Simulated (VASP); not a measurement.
# ZnIrC4N4 (P-43m) in VASP: relaxation of cell and atoms with PBE

Aim: the relaxation of cell and atoms of ZnIrC4N4 with PBE.

Program: VASP 6.6.1. These are calculated values, not measurements. Logs are shortened: lines on timing, memory, paths and dates and some standing lists are left out, and cuts for length are marked.

## Step 1: The cell of the first run

It takes space group P-43m (No. 215, cubic). The conventional cell has a = 5.883 Å, b = 5.883 Å, c = 5.883 Å, α = 90.00°, β = 90.00°, γ = 90.00°. Zn (site symmetry -43m) has 4 N at 2.01 Å within 2.7 Å. Ir (site symmetry -43m) has 4 C at 1.92 Å within 2.5 Å. Within 1.6 Å of C (site symmetry 3m) lie 1 N at 1.17 Å. Within 1.6 Å of N (site symmetry 3m) lie 1 C at 1.17 Å.

## Step 2: Relaxation of cell and atoms, PBE, collinear spin

Input file INCAR:

```
PREC = Accurate ; ENCUT = 600
EDIFF = 1E-7 ; ISMEAR = 0
SIGMA = 0.1 ; LREAL = False
LASPH = True ; NELM = 200
ALGO = Normal ; ISIF = 3
LWAVE = False ; LCHARG = False
ISPIN = 2 ; MAGMOM = 0 1 0 0 0 0 0 0 0 0
LORBIT = 11 ; LMAXMIX = 4
GGA = PE ; IBRION = 2
NSW = 90 ; EDIFFG = -0.04
GGA_COMPAT = False ; NELMIN = 4
```

Input file KPOINTS:

```
Automatic mesh
0
Gamma
  4 4 4
```

Input file POSCAR:

```
ZnIrC4N4
1.0
    5.8826218900      0.0000000000      0.0000000000
    0.0000000000      5.8826218900      0.0000000000
    0.0000000000      0.0000000000      5.8826218900
Zn Ir C N
1 1 4 4
Direct
    0.5000000000      0.5000000000      0.5000000000
    0.0000000000      0.0000000000      0.0000000000
    0.1881440800      0.1881440800      0.1881440800
    0.1881440800      0.8118559200      0.8118559200
    0.8118559200      0.1881440800      0.8118559200
    0.8118559200      0.8118559200      0.1881440800
    0.3029738000      0.3029738000      0.3029738000
    0.3029738000      0.6970262000      0.6970262000
    0.6970262000      0.3029738000      0.6970262000
    0.6970262000      0.6970262000      0.3029738000
```

Potentials or basis: VASP PAW PBE potentials, release 64 (Zn, Ir, C, N).

The run is started by

```
$ cat potpaw_PBE.64/Zn/POTCAR potpaw_PBE.64/Ir/POTCAR potpaw_PBE.64/C/POTCAR potpaw_PBE.64/N/POTCAR > POTCAR
$ mpirun -np 1 vasp_std > vasp.out
```

OUTCAR:

```text
PREC = Accurate
   ENCUT = 600
   EDIFF = 1E-7
   ISMEAR = 0
   LREAL = False
   LASPH = True
   NELM = 200
   ISIF = 3
   ISPIN = 2
   LORBIT = 11
   GGA = PE
   IBRION = 2
   NSW = 90
   EDIFFG = -0.04
   NELMIN = 4

 ion  position               nearest neighbor table
   1  0.500  0.500  0.500-   7 2.01   8 2.01   9 2.01  10 2.01
   2  0.000  0.000  0.000-   3 1.92   4 1.92   5 1.92   6 1.92
   3  0.188  0.188  0.188-   7 1.17   2 1.92
   4  0.188  0.812  0.812-   8 1.17   2 1.92
   5  0.812  0.188  0.812-   9 1.17   2 1.92
   6  0.812  0.812  0.188-  10 1.17   2 1.92
   7  0.303  0.303  0.303-   3 1.17   1 2.01
   8  0.303  0.697  0.697-   4 1.17   1 2.01
   9  0.697  0.303  0.697-   5 1.17   1 2.01
  10  0.697  0.697  0.303-   6 1.17   1 2.01

  LATTYP: Found a simple cubic cell.
 ALAT       =     5.8826218900

  Lattice vectors:

 A1 = (   5.8826218900,   0.0000000000,   0.0000000000)
 A2 = (   0.0000000000,   5.8826218900,   0.0000000000)
 A3 = (   0.0000000000,   0.0000000000,   5.8826218900)

Analysis of symmetry for initial positions (statically):
=====================================================================
 Subroutine PRICEL returns:
 Original cell was already a primitive cell.

 Routine SETGRP: Setting up the symmetry group for a
 simple cubic supercell.

 Subroutine GETGRP returns: Found 24 space group operations
 (whereof 24 operations were pure point group operations)
 out of a pool of 48 trial point group operations.

The static configuration has the point symmetry T_d .

Analysis of symmetry for dynamics (positions and initial velocities):
=====================================================================
 Subroutine PRICEL returns:
 Original cell was already a primitive cell.

 Routine SETGRP: Setting up the symmetry group for a
 simple cubic supercell.

 Subroutine GETGRP returns: Found 24 space group operations
 (whereof 24 operations were pure point group operations)
 out of a pool of 48 trial point group operations.

The dynamic configuration has the point symmetry T_d .

Analysis of structural, dynamic, and magnetic symmetry:
=====================================================================
 Subroutine PRICEL returns:
 Original cell was already a primitive cell.

 Routine SETGRP: Setting up the symmetry group for a
 simple cubic supercell.

 Subroutine GETGRP returns: Found 24 space group operations
 (whereof 24 operations were pure point group operations)
 out of a pool of 48 trial point group operations.

The overall configuration has the point symmetry T_d .

 Subroutine INISYM returns: Found 24 space group operations
 (whereof 24 operations are pure point group operations),
 and found     1 'primitive' translations

----------------------------------------------------------------------------------------

                                     Primitive cell

  volume of cell :     203.5695

  direct lattice vectors                    reciprocal lattice vectors
     5.882621890  0.000000000  0.000000000     0.169992228  0.000000000  0.000000000
     0.000000000  5.882621890  0.000000000     0.000000000  0.169992228  0.000000000
     0.000000000  0.000000000  5.882621890     0.000000000  0.000000000  0.169992228

  length of vectors
     5.882621890  5.882621890  5.882621890     0.169992228  0.169992228  0.169992228

  position of ions in fractional coordinates (direct lattice)
     0.500000000  0.500000000  0.500000000
     0.000000000  0.000000000  0.000000000
     0.188144080  0.188144080  0.188144080
     0.188144080  0.811855920  0.811855920
     0.811855920  0.188144080  0.811855920
     0.811855920  0.811855920  0.188144080
     0.302973800  0.302973800  0.302973800
     0.302973800  0.697026200  0.697026200
     0.697026200  0.302973800  0.697026200
     0.697026200  0.697026200  0.302973800

[... 49 lines left out ...]
  0.500000  0.500000  0.250000      6.000000
  0.500000  0.500000  0.500000      1.000000
   k-points           NKPTS =     10   k-points in BZ     NKDIM =     10   number of bands    NBANDS=     35
   number of dos      NEDOS =    301   number of ions     NIONS =     10
   total plane-waves  NPLWV = 110592
   dimension x,y,z NGX =    48 NGY =   48 NGZ =   48
   dimension x,y,z NGXF=    96 NGYF=   96 NGZF=   96
   ions per type =               1   1   4   4
   NGX,Y,Z   is equivalent  to a cutoff of  13.57, 13.57, 13.57 a.u.
   NGXF,Y,Z  is equivalent  to a cutoff of  27.13, 27.13, 27.13 a.u.
 SYSTEM =  unknown system
   PREC   = accura    normal or accurate (medium, high low for compatibility)
   ISTART =      0    job   : 0-new  1-cont  2-samecut
   ICHARG =      2    charge: 1-file 2-atom 10-const
   ISPIN  =      2    spin polarized calculation?
   LNONCOLLINEAR =      F non collinear calculations
   LSORBIT =      F    spin-orbit coupling
   LASPH  =      T    aspherical Exc in radial PAW
   ENCUT  =  600.0 eV  44.10 Ry    6.64 a.u.  11.75 11.75 11.75*2*pi/ulx,y,z
   NELM   =    200;   NELMIN=  4; NELMDL= -5     # of ELM steps
   EDIFF  = 0.1E-06   stopping-criterion for ELM
   LREAL  =      F    real-space projection
   EDIFFG = -.4E-01   stopping-criterion for IOM
   NSW    =     90    number of steps for IOM
   IBRION =      2    ionic relax: 0-MD 1-quasi-New 2-CG
   NFREE  =      1    steps in history (QN), initial steepest desc. (CG)
   ISIF   =      3    stress and relaxation
   ISYM   =      2    0-nonsym 1-usesym 2-fastsym
   POTIM  = 0.5000    time-step for ionic-motion
   TEBEG  =    0.0;   TEEND  =   0.0 temperature during run
   PSTRESS=    0.0 pullay stress
   NELECT =      57.0000    total number of electrons
   NUPDOWN=      -1.0000    fix difference up-down
   EMIN   =  10.00;   EMAX   =-10.00  energy-range for DOS
   EFERMI =   0.00;   METHOD = LEGACY
   ISMEAR =     0;   SIGMA  =   0.10  broadening in eV -4-tet -1-fermi 0-gaus
   EFERMI_NEDOS =   21; number of points for ismear=-14 and -15
   IALGO  =     38    algorithm
   IMIX   =      4    mixing-type and parameters
     AMIX     =   0.40;   BMIX     =  1.00
     AMIX_MAG =   1.60;   BMIX_MAG =  1.00
  volume/ion in A,a.u.               =      20.36       137.38
  Fermi-wavevector in a.u.,A,eV,Ry     =   1.071015  2.023925 15.606875  1.147073
  Thomas-Fermi vector in A             =   2.206742
   LORBIT       =     11    0 simple, 1 ext, 2 COOP (PROOUT), +10 PAW based schemes
   GGA     = PE    functional components
   LHFCALC =     F    Hartree Fock is set to
   AEXX    =    0.0000 exact exchange contribution
   IVDW    =     0    specifies the selected vdW correction
   LEPSILON=     F    determine dielectric tensor
   LRPA    =     F    only Hartree local field effects (RPA)
 conjugate gradient relaxation of ions
 spin polarized calculation
 Gauss-broadening in eV      SIGMA  =   0.10
  energy-cutoff  :      600.00
  volume of cell :      203.57
 maximum number of plane-waves:      6859
 NGX is ok and might be reduce to    48

--------------------------------------- Ionic step        1  -------------------------------------------

 number of electron      56.9999991 magnetization       2.9993550

 Free energy of the ion-electron system (eV)
  ---------------------------------------------------
  ext. energy  EPLUGINS =         0.00000000
  ---------------------------------------------------
  free energy    TOTEN  =       -75.55702247 eV

  energy without entropy =      -75.55688141  energy(sigma->0) =      -75.55695194

------------------------ aborting loop because EDIFF is reached ----------------------------------------

  FORCE on cell =-STRESS in cart. coord.  units (eV):
  Direction    XX          YY          ZZ          XY          YZ          ZX
  --------------------------------------------------------------------------------------
  -------------------------------------------------------------------------------------
  Total        3.1999270      3.1999270      3.1999270      0.0000000     -0.0000000      0.0000000
  in kB       25.1847622     25.1847622     25.1847622      0.0000000     -0.0000000      0.0000000
  external PRESSURE =      25.1847622 kB  Pullay stress =       0.0000000 kB
[... 113 lines left out ...]
  FREE ENERGIE OF THE ION-ELECTRON SYSTEM (eV)
  ---------------------------------------------------
  free  energy   TOTEN  =       -75.6126789922 eV

  energy  without entropy=      -75.6124949218  energy(sigma->0) =      -75.61258696

[... ionic steps 4 to 12 ...]

--------------------------------------- Ionic step       13  -------------------------------------------

 number of electron      56.9999996 magnetization       2.9998929

------------------------ aborting loop because EDIFF is reached ----------------------------------------
[... 83 lines left out ...]
--------------------------------------- Ionic step       15  -------------------------------------------

 number of electron      56.9999996 magnetization       2.9999061

 Free energy of the ion-electron system (eV)
  ---------------------------------------------------
  ext. energy  EPLUGINS =         0.00000000
  ---------------------------------------------------
  free energy    TOTEN  =       -75.73718547 eV

  energy without entropy =      -75.73716140  energy(sigma->0) =      -75.73717344

 E-fermi :  -1.0019     XC(G=0):  -7.2981

 val. band max:       -1.2464634095   @ k =   0.5000   0.5000   0.0000
 cond. band min:      -0.7834123751   @ k =   0.0000   0.0000   0.0000
 fundamental gap:      0.4630510344
 Fermi energy:        -1.0018952577

 spin component 1

 k-point     1 :       0.0000    0.0000    0.0000
  band No.  band energies     occupation
      1     -18.8698      1.00000
      2     -18.7294      1.00000
      3     -18.7294      1.00000
      4     -18.7294      1.00000
      5     -10.1451      1.00000
      6      -9.1802      1.00000
[... 369 lines left out ...]
     34       3.7994      0.00000
     35       3.7994      0.00000
 Fermi energy:        -1.0018952577

 spin component 2

 k-point     1 :       0.0000    0.0000    0.0000
  band No.  band energies     occupation
      1     -18.6764      1.00000
      2     -18.5366      1.00000
      3     -18.5366      1.00000
      4     -18.5366      1.00000
      5      -9.8461      1.00000
      6      -8.9326      1.00000
[... 406 lines left out ...]
  FREE ENERGIE OF THE ION-ELECTRON SYSTEM (eV)
  ---------------------------------------------------
  free  energy   TOTEN  =       -75.7371854717 eV

  energy  without entropy=      -75.7371614019  energy(sigma->0) =      -75.73717344

 reached required accuracy - stopping structural energy minimisation

 total charge

# of ion       s       p       d       tot
------------------------------------------
    1        0.441   0.544   9.863  10.848
    2        0.717   0.894   6.981   8.592
    3        0.937   1.638   0.000   2.575
    4        0.937   1.638   0.000   2.575
    5        0.937   1.638   0.000   2.575
    6        0.937   1.638   0.000   2.575
    7        1.289   2.588   0.000   3.877
    8        1.289   2.588   0.000   3.877
    9        1.289   2.588   0.000   3.877
   10        1.289   2.588   0.000   3.877
--------------------------------------------------
tot         10.060  18.344  16.844  45.249

 magnetization (x)

# of ion       s       p       d       tot
------------------------------------------
    1        0.001   0.003   0.018   0.022
    2        0.014   0.339   1.125   1.478
    3        0.020   0.020   0.000   0.040
    4        0.020   0.020   0.000   0.040
    5        0.020   0.020   0.000   0.040
    6        0.020   0.020   0.000   0.040
    7        0.008   0.123   0.000   0.131
    8        0.008   0.123   0.000   0.131
    9        0.008   0.123   0.000   0.131
   10        0.008   0.123   0.000   0.131
--------------------------------------------------
tot          0.127   0.914   1.143   2.184
```

Run time: 30 min. Hardware: 1 thread of Intel Xeon Platinum 8259CL at 2.50GHz (Skylake/Cascade Lake), shared host; peak memory 0.52 GiB.

Results:

- Free energy: -75.7372 eV
- Relaxed volume: 20.61 Å³/atom
- Relaxed cell: a = 5.907 Å, b = 5.907 Å, c = 5.907 Å, α = 90.00°, β = 90.00°, γ = 90.00°
- Space group after relaxing (to 0.1 Å): P-43m (No. 215)
- Energy gained by relaxing: 18.0 meV/atom
- Ionic steps: 15
- Pressure after relaxing: -0.1 GPa
- Largest force after relaxing: 0.029 eV/Å
- Band gap on the k mesh: 0.46 eV (least direct gap 0.70 eV)
- Net moment: 3.00 μB per cell
- Site moments: Zn +0.02; Ir +1.48; C +0.04; N +0.13 μB
- Valence electrons inside the program's atomic spheres: Zn 10.85; Ir 8.59; C 2.58; N 3.88

Forces on the atoms (eV/Å):
```
Zn   0.000  0.000  0.000
Ir   0.000  0.000  0.000
C    0.017  0.017  0.017
C    0.017 -0.017 -0.017
C   -0.017  0.017 -0.017
C   -0.017 -0.017  0.017
N   -0.015 -0.015 -0.015
N   -0.015  0.015  0.015
N    0.015 -0.015  0.015
N    0.015  0.015 -0.015
```

Step by step:
```tsv
step	energy change (eV)	largest force (eV/Å)	pressure (GPa)	volume (Å³)
1	0.0000	1.3508	2.52	203.57
2	0.5718	5.3516	-7.04	213.14
3	-0.0557	1.6849	-0.01	205.64
4	-0.1613	0.2874	-0.91	209.54
5	-0.1625	0.1279	-0.98	210.01
6	-0.1697	0.3805	-0.33	208.57
7	-0.1708	0.5477	0.06	207.75
8	-0.1735	0.4473	0.07	207.33
9	-0.1779	0.1554	0.13	206.13
10	-0.1782	0.0981	0.14	205.77
11	-0.1784	0.0941	0.13	205.79
12	-0.1790	0.0823	0.10	205.84
13	-0.1798	0.0592	0.03	205.96
14	-0.1801	0.0491	-0.10	206.18
15	-0.1802	0.0295	-0.06	206.10
```

Final structure:
```
Zn Ir C N
1.0
     5.90690    0.00000    0.00000
     0.00000    5.90690    0.00000
     0.00000    0.00000    5.90690
Zn Ir C N
1 1 4 4
Direct
  0.50000 0.50000 0.50000
  0.00000 0.00000 0.00000
  0.19302 0.19302 0.19302
  0.19302 0.80698 0.80698
  0.80698 0.19302 0.80698
  0.80698 0.80698 0.19302
  0.30797 0.30797 0.30797
  0.30797 0.69203 0.69203
  0.69203 0.30797 0.69203
  0.69203 0.69203 0.30797
```

Caveat: spin-orbit coupling is left out, which moves the levels of the heavy elements. A k mesh can miss the band edges.
